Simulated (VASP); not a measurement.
# Co (P6_3/mmc) in VASP: notebook

Runs on Co. Level: LDA. Tasks: single point.

Everything below comes from runs of VASP 6.6.1. Logs are shortened: lines on timing, memory, paths and dates and some standing lists are left out, and cuts for length are marked.

### 1 The cell of the first run

Symmetry: P6_3/mmc, No. 194, hexagonal system. Conventional cell: a = 2.400 Å, b = 2.400 Å, c = 3.866 Å, α = 90.00°, β = 90.00°, γ = 120.00°. Within 3.1 Å of Co (site symmetry -6m2) lie 12 Co at 2.38 to 2.40 Å.

### 2 Single point, LDA

File INCAR:

```
ALGO = Normal ; EDIFF = 1E-7
ENCUT = 520 ; ISIF = 2
ISMEAR = -1 ; LASPH = T
LCHARG = F ; LREAL = F
LWAVE = F ; NBANDS = 16
NELM = 100 ; PREC = Accurate
SIGMA = 0.01
```

File KPOINTS:

```
k-points
0
Gamma
  15 15 8
```

File POSCAR:

```
Co
1.0
    2.3995686430      0.0000000000      0.0000000000
   -1.1997843215      2.0780874030      0.0000000000
    0.0000000000      0.0000000000      3.8656883379
Co
2
Direct
    0.3333333333      0.6666666667      0.2500000000
    0.6666666667      0.3333333333      0.7500000000
```

Potentials or basis: VASP PAW LDA potentials, release 64 (Co).

Started as:

```console
> cat potpaw_LDA.64/Co/POTCAR > POTCAR
> mpirun -np 1 vasp_std > vasp.out
```

OUTCAR:

```text
EDIFF = 1E-7
   ENCUT = 520
   ISIF = 2
   ISMEAR = -1
   LASPH = T
   LREAL = F
   NELM = 100
   PREC = Accurate

 ion  position               nearest neighbor table
   1  0.333  0.667  0.250-   2 2.38   2 2.38   2 2.38   2 2.38   2 2.38   2 2.38
   2  0.667  0.333  0.750-   1 2.38   1 2.38   1 2.38   1 2.38   1 2.38   1 2.38

  LATTYP: Found a hexagonal cell.
 ALAT       =     2.3995686430
 C/A-ratio  =     1.6109930213

  Lattice vectors:

 A1 = (   2.3995686430,   0.0000000000,   0.0000000000)
 A2 = (  -1.1997843215,   2.0780874030,   0.0000000000)
 A3 = (   0.0000000000,   0.0000000000,   3.8656883379)

Analysis of symmetry for initial positions (statically):
=====================================================================
 Subroutine PRICEL returns:
 Original cell was already a primitive cell.

 Routine SETGRP: Setting up the symmetry group for a
 hexagonal supercell.

 Subroutine GETGRP returns: Found 24 space group operations
 (whereof 12 operations were pure point group operations)
 out of a pool of 24 trial point group operations.

The static configuration has the point symmetry D_3d.
 The point group associated with its full space group is D_6h.

Analysis of symmetry for dynamics (positions and initial velocities):
=====================================================================
 Subroutine PRICEL returns:
 Original cell was already a primitive cell.

 Routine SETGRP: Setting up the symmetry group for a
 hexagonal supercell.

 Subroutine GETGRP returns: Found 24 space group operations
 (whereof 12 operations were pure point group operations)
 out of a pool of 24 trial point group operations.

The dynamic configuration has the point symmetry D_3d.
 The point group associated with its full space group is D_6h.

 Subroutine INISYM returns: Found 24 space group operations
 (whereof 12 operations are pure point group operations),
 and found     1 'primitive' translations

----------------------------------------------------------------------------------------

                                     Primitive cell

  volume of cell :      19.2763

  direct lattice vectors                    reciprocal lattice vectors
     2.399568643  0.000000000  0.000000000     0.416741568  0.240605857  0.000000000
    -1.199784321  2.078087403  0.000000000     0.000000000  0.481211713  0.000000000
     0.000000000  0.000000000  3.865688338     0.000000000  0.000000000  0.258686141

  length of vectors
     2.399568643  2.399568643  3.865688338     0.481211714  0.481211713  0.258686141

  position of ions in fractional coordinates (direct lattice)
     0.333333333  0.666666667  0.250000000
     0.666666667  0.333333333  0.750000000

  ion indices of the primitive-cell ions
   primitive index   ion index
                 1           1
                 2           2

----------------------------------------------------------------------------------------

 KPOINTS: k-points

Automatic generation of k-mesh.
 Grid dimensions read from file:
 generate k-points for:   15   15    8

 Generating k-lattice:

  Cartesian coordinates                     Fractional coordinates (reciprocal lattice)
     0.027782771  0.016040390  0.000000000     0.066666667  0.000000000  0.000000000
     0.000000000  0.032080781  0.000000000     0.000000000  0.066666667  0.000000000
     0.000000000  0.000000000  0.032335768     0.000000000  0.000000000  0.125000000

  Length of vectors
     0.032080781  0.032080781  0.032335768

  Shift w.r.t. Gamma in fractional coordinates (k-lattice)
     0.000000000  0.000000000  0.000000000

 Subroutine IBZKPT returns following result:
 ===========================================

 Found    135 irreducible k-points:

 Following reciprocal coordinates:
            Coordinates               Weight
  0.000000  0.000000  0.000000      1.000000
  0.066667  0.000000  0.000000      6.000000
  0.133333  0.000000  0.000000      6.000000
  0.200000  0.000000  0.000000      6.000000
  0.266667  0.000000  0.000000      6.000000
  0.333333  0.000000  0.000000      6.000000
[... 16 lines left out ...]
  0.333333  0.200000  0.000000     12.000000
  0.400000  0.200000  0.000000      6.000000
 [... further k-points ...]
   k-points           NKPTS =    135   k-points in BZ     NKDIM =    135   number of bands    NBANDS=     16
   number of dos      NEDOS =    301   number of ions     NIONS =      2
   total plane-waves  NPLWV =   9720
   dimension x,y,z NGX =    18 NGY =   18 NGZ =   30
   dimension x,y,z NGXF=    36 NGYF=   36 NGZF=   60
   ions per type =               2
   NGX,Y,Z   is equivalent  to a cutoff of  12.47, 12.47, 12.90 a.u.
   NGXF,Y,Z  is equivalent  to a cutoff of  24.94, 24.94, 25.80 a.u.
 SYSTEM =  unknown system
   PREC   = accura    normal or accurate (medium, high low for compatibility)
   ISTART =      0    job   : 0-new  1-cont  2-samecut
   ICHARG =      2    charge: 1-file 2-atom 10-const
   ISPIN  =      1    spin polarized calculation?
   LNONCOLLINEAR =      F non collinear calculations
   LSORBIT =      F    spin-orbit coupling
   LASPH  =      T    aspherical Exc in radial PAW
   ENCUT  =  520.0 eV  38.22 Ry    6.18 a.u.   4.46  4.46  7.19*2*pi/ulx,y,z
   NELM   =    100;   NELMIN=  2; NELMDL= -5     # of ELM steps
   EDIFF  = 0.1E-06   stopping-criterion for ELM
   LREAL  =      F    real-space projection
   EDIFFG = 0.1E-05   stopping-criterion for IOM
   NSW    =      0    number of steps for IOM
   IBRION =     -1    ionic relax: 0-MD 1-quasi-New 2-CG
   NFREE  =      0    steps in history (QN), initial steepest desc. (CG)
   ISIF   =      2    stress and relaxation
   ISYM   =      2    0-nonsym 1-usesym 2-fastsym
   POTIM  = 0.5000    time-step for ionic-motion
   TEBEG  =    0.0;   TEEND  =   0.0 temperature during run
   PSTRESS=    0.0 pullay stress
   NELECT =      18.0000    total number of electrons
   NUPDOWN=      -1.0000    fix difference up-down
   EMIN   =  10.00;   EMAX   =-10.00  energy-range for DOS
   EFERMI =   0.00;   METHOD = LEGACY
   ISMEAR =    -1;   SIGMA  =   0.01  broadening in eV -4-tet -1-fermi 0-gaus
   EFERMI_NEDOS =   21; number of points for ismear=-14 and -15
   IALGO  =     38    algorithm
   IMIX   =      4    mixing-type and parameters
     AMIX     =   0.40;   BMIX     =  1.00
     AMIX_MAG =   1.60;   BMIX_MAG =  1.00
  volume/ion in A,a.u.               =       9.64        65.04
  Fermi-wavevector in a.u.,A,eV,Ry     =   1.600139  3.023824 34.836969  2.560445
  Thomas-Fermi vector in A             =   2.697322
   LORBIT       =      0    0 simple, 1 ext, 2 COOP (PROOUT), +10 PAW based schemes
   GGA     = CA    functional components
   LHFCALC =     F    Hartree Fock is set to
   AEXX    =    0.0000 exact exchange contribution
   IVDW    =     0    specifies the selected vdW correction
   LEPSILON=     F    determine dielectric tensor
   LRPA    =     F    only Hartree local field effects (RPA)
 non-spin polarized calculation
  energy-cutoff  :      520.00
  volume of cell :       19.28
 maximum number of plane-waves:       543
 NGX is ok and might be reduce to    18
   NGX =  9   NGY =  9   NGZ = 15

 number of electron      18.0000022 magnetization

 Free energy of the ion-electron system (eV)
  ---------------------------------------------------
  ext. energy  EPLUGINS =         0.00000000
  ---------------------------------------------------
  free energy    TOTEN  =       -16.08030322 eV

  energy without entropy =      -16.07859113  energy(sigma->0) =      -16.07944718

 E-fermi :  11.7746     XC(G=0): -14.4631

 val. band max:       11.7658481113   @ k =   0.3333   0.3333   0.1250
 cond. band min:      11.7748674781   @ k =   0.4000   0.2000   0.2500
 fundamental gap:      0.0090193668
 Fermi energy:        11.7746455155

 k-point     1 :       0.0000    0.0000    0.0000
  band No.  band energies     occupation
      1       2.1781      2.00000
      2       6.4128      2.00000
      3       9.6208      2.00000
      4       9.6534      2.00000
      5       9.6534      2.00000
      6      10.0649      2.00000
[... 8 lines left out ...]
     15      38.1687      0.00000
     16      38.5240      0.00000

 k-point     2 :       0.0667    0.0000    0.0000
  band No.  band energies     occupation
      1       2.3491      2.00000
      2       6.5242      2.00000
      3       9.4085      2.00000
      4       9.7438      2.00000
      5       9.8338      2.00000
      6      10.0183      2.00000
[... 8 lines left out ...]
     15      36.1426      0.00000
     16      36.7308      0.00000

 k-point     3 :       0.1333    0.0000    0.0000
  band No.  band energies     occupation
      1       2.8498      2.00000
      2       6.8245      2.00000
      3       9.1258      2.00000
      4       9.6238      2.00000
      5       9.8514      2.00000
      6      10.0057      2.00000
[... 8 lines left out ...]
     15      34.5953      0.00000
     16      35.1145      0.00000

 k-point     4 :       0.2000    0.0000    0.0000
  band No.  band energies     occupation
      1       3.6391      2.00000
      2       7.1928      2.00000
      3       8.8444      2.00000
      4       8.8452      2.00000
      5       9.6984      2.00000
      6      10.0502      2.00000
[... 8 lines left out ...]
     15      32.6289      0.00000
     16      34.4225      0.00000
[... 324 lines left out ...]
 k-point    22 :       0.2667    0.2000    0.0000
  band No.  band energies     occupation
      1       6.8679      2.00000
      2       7.5475      2.00000
      3       7.7304      2.00000
      4       8.1552      2.00000
      5       9.2079      2.00000
      6       9.8244      2.00000
[... 8 lines left out ...]
     15      23.8045      0.00000
     16      29.7706      0.00000

 k-point    23 :       0.3333    0.2000    0.0000
  band No.  band energies     occupation
      1       7.3525      2.00000
      2       7.4066      2.00000
      3       7.5544      2.00000
      4       8.4255      2.00000
      5       9.2023      2.00000
      6       9.6149      2.00000
[... 8 lines left out ...]
     15      23.9716      0.00000
     16      27.7317      0.00000

 k-point    24 :       0.4000    0.2000    0.0000
  band No.  band energies     occupation
      1       7.3595      2.00000
      2       7.4744      2.00000
      3       7.4850      2.00000
      4       8.5835      2.00000
      5       9.2340      2.00000
      6       9.5070      2.00000
[... 8 lines left out ...]
     15      24.4334      0.00000
     16      26.4913      0.00000

 [... further k-points ...]
[... 5 lines left out ...]
  --------------------------------------------------------------------------------------
  -------------------------------------------------------------------------------------
  Total       -0.2232529     -0.2232529     -0.2445519      0.0000000     -0.0000000      0.0000000
  in kB      -18.5559747    -18.5559747    -20.3262767      0.0000000     -0.0000000      0.0000000
  external PRESSURE =     -19.1460754 kB  Pullay stress =       0.0000000 kB

 VOLUME and BASIS-vectors are now :
 -----------------------------------------------------------------------------
  energy-cutoff  :      520.00
  volume of cell :       19.28
      direct lattice vectors                 reciprocal lattice vectors
     2.399568643  0.000000000  0.000000000     0.416741568  0.240605857  0.000000000
    -1.199784321  2.078087403  0.000000000     0.000000000  0.481211713  0.000000000
     0.000000000  0.000000000  3.865688338     0.000000000  0.000000000  0.258686141

 POSITION                                       TOTAL-FORCE (eV/Angst)
 -----------------------------------------------------------------------------------
     -0.00000      1.38539      0.96642        -0.000000     -0.000000      0.000000
      1.19978      0.69270      2.89927         0.000000      0.000000      0.000000
 -----------------------------------------------------------------------------------
    total drift:                                0.000000     -0.000000     -0.000000

  FREE ENERGIE OF THE ION-ELECTRON SYSTEM (eV)
  ---------------------------------------------------
  free  energy   TOTEN  =       -16.0803032207 eV

  energy  without entropy=      -16.0785911324  energy(sigma->0) =      -16.07944718
```

It took 49 s on 1 thread of AMD EPYC 7R13, shared host; peak memory 0.11 GiB.

Results:

```yaml
Free_energy: -16.0803 eV
Pressure: -1.9 GPa
Band_gap_on_the_k_mesh: zero (bands 9 and 10 overlap by 1.74 eV)
```

Caveat: the run has no spin polarisation.

### 3 Single point, LDA

File INCAR:

```
  PREC = Accurate
  ENCUT = 520
  EDIFF = 1E-7
  ISMEAR = -1
  SIGMA = 0.03
  LREAL = False
  LASPH = True
  NELM = 100
  ALGO = Normal
  ISIF = 2
  LWAVE = False
  LCHARG = False
  NBANDS = 16
```

File KPOINTS:

```
regular mesh
0
Gamma
  15 15 8
```

POSCAR is that of step 2.

Potentials or basis: VASP PAW LDA potentials, release 64 (Co).

Started as:

```console
> cat potpaw_LDA.64/Co/POTCAR > POTCAR
> mpirun -np 1 vasp_std > vasp.out
```

Wall time 58 s (1 thread of AMD EPYC 7R13, shared host); peak memory 0.11 GiB.

It converged, with:

```
Free energy            : -16.0871 eV
Pressure               : -1.8 GPa
Band gap on the k mesh : zero (bands 9 and 10 overlap by 1.74 eV)
```

Levels at points of the mesh, in eV from the Fermi level:
```
           k point  band 7  band 8  band 9  band 10  band 11  band 12
(0.00, 0.00, 0.00)   -1.71   -1.30   -1.30    -0.07     0.10     0.10
(0.00, 0.00, 0.50)   -2.21   -2.21   -0.28    -0.28    -0.28    -0.28
```

Caveat: the run has no spin polarisation.

### 4 Single point, LDA

File INCAR:

```
SYSTEM = Co
  ALGO = Normal
  EDIFF = 1E-7
  ENCUT = 520
  ISIF = 2
  ISMEAR = -1
  LASPH = .TRUE.
  LCHARG = .FALSE.
  LREAL = .FALSE.
  LWAVE = .FALSE.
  NBANDS = 16
  NELM = 80
  PREC = Accurate
  SIGMA = 0.2
```

File KPOINTS:

```
k-points
0
G
  15 15 8
  0 0 0
```

POSCAR is that of step 3.

Started as:

```console
> cat potpaw_LDA.64/Co/POTCAR > POTCAR
> mpirun -np 1 vasp_std > vasp.out
```

Wall time 74 s (1 thread of AMD EPYC 7R13, shared host); peak memory 0.11 GiB.

Results (log left out):

```
Free energy            : -16.3840 eV
Pressure               : 1.2 GPa
Band gap on the k mesh : zero (bands 9 and 10 overlap by 1.74 eV)
```

Stress tensor (GPa, compression positive):
```
1.37 0.00 0.00
0.00 1.37 0.00
0.00 0.00 0.89
```

Levels at points of the mesh, in eV from the Fermi level:
| k point | band 5 | band 6 | band 7 | band 8 | band 9 | band 10 | band 11 | band 12 | band 13 | band 14 |
| --- | --- | --- | --- | --- | --- | --- | --- | --- | --- | --- |
| (0.00, 0.00, 0.00) | -2.09 | -1.67 | -1.67 | -1.25 | -1.25 | -0.05 | 0.15 | 0.15 | 7.97 | 22.90 |
| (0.00, 0.00, 0.50) | -2.17 | -2.17 | -2.17 | -2.17 | -0.23 | -0.23 | -0.23 | -0.23 | 16.73 | 16.73 |

Caveat: the run has no spin polarisation.

### 5 Single point, LDA

File INCAR:

```
SYSTEM = Co
PREC = Accurate ; ENCUT = 520
EDIFF = 1E-6 ; ISMEAR = -1
SIGMA = 0.3 ; LREAL = .FALSE.
LASPH = .TRUE. ; NELM = 100
ALGO = Normal ; ISIF = 2
LWAVE = .FALSE. ; LCHARG = .FALSE.
NBANDS = 16
```

File KPOINTS:

```
Automatic mesh
0
G
  15 15 8
  0 0 0
```

POSCAR is that of step 4.

Started as:

```console
> cat potpaw_LDA.64/Co/POTCAR > POTCAR
> mpirun -np 1 vasp_std > vasp.out
```

Wall time 67 s (1 thread of AMD EPYC 7R13, shared host); peak memory 0.12 GiB.

It converged, with:

* Free energy: -16.7043 eV
* Pressure: 3.9 GPa
* Band gap on the k mesh: zero (bands 9 and 10 overlap by 1.75 eV)

Stress tensor (GPa, compression positive):
```
3.89 0.00 0.00
0.00 3.89 0.00
0.00 0.00 3.79
```

Levels at points of the mesh, in eV from the Fermi level:
| k point | band 7 | band 8 | band 9 | band 10 | band 11 | band 12 |
| --- | --- | --- | --- | --- | --- | --- |
| (0.00, 0.00, 0.00) | -1.67 | -1.24 | -1.24 | -0.05 | 0.17 | 0.17 |
| (0.00, 0.00, 0.50) | -2.16 | -2.16 | -0.22 | -0.22 | -0.22 | -0.22 |

Caveat: the cell stands under pressure; so wide a smearing shifts energies and pressures; the run has no spin polarisation. Spin polarisation is off, so any magnetic state and its effect on volume and gap are missing.

### 6 Overview

| smearing | gap on the mesh (eV) | pressure (GPa) |
| --- | --- | --- |
| fermi-dirac 0.01 eV | none | -1.9 |
| fermi-dirac 0.03 eV | none | -1.8 |
| fermi-dirac 0.2 eV | none | 1.2 |
| fermi-dirac 0.3 eV | none | 3.9 |

Alike in all rows: task single point; level LDA; potentials or basis VASP PAW LDA potentials, release 64 (Co); no spin polarisation; cell as given; k mesh 15 × 15 × 8; cutoff (eV) 520.

Caveats: the run has no spin polarisation; the cell stands under pressure (at least some runs); so wide a smearing shifts energies and pressures (at least some runs).

Absolute energies hang on the potentials; compare differences alone.
